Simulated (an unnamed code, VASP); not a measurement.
Two plane-wave programs on Rh

```
Rh
1.0
     2.73098    0.00000    0.00000
    -1.36549    2.36510    0.00000
     0.00000    0.00000    4.42849
Rh
2
Direct
  0.66667 0.33333 0.75000
  0.33333 0.66667 0.25000
```

Alike in both runs: task single point; functional LDA; k mesh 24 × 24 × 12; occupations gaussian, width 0.15 eV; no spin polarisation.

```csv
,VASP,unnamed code
version,VASP 6.6.1,unnamed code
potentials or method,"VASP PAW LDA potentials, release 64 (Rh_pv)","scalar-relativistic, plane waves, PAW"
plane-wave cutoff (eV),520,420
valence electrons in the cell,30,34
```

```csv
,VASP,unnamed code,unnamed code less VASP
gap on the k mesh at the Fermi level (eV),none,none,-
pressure (GPa),-18.7,-19.4,-0.72
"traceless stress, the component that is largest in VASP (GPa)",-1.05,-1.06,-0.009
```

LDA's correlation is that of Perdew and Zunger in VASP and of Perdew and Wang (1992) in the unnamed code. A gap of «none» marks a metal or a gap that the smearing closes. VASP's potentials hold 30 valence electrons a cell and the unnamed code's 34, so a difference there can come from the potentials and not from the codes.
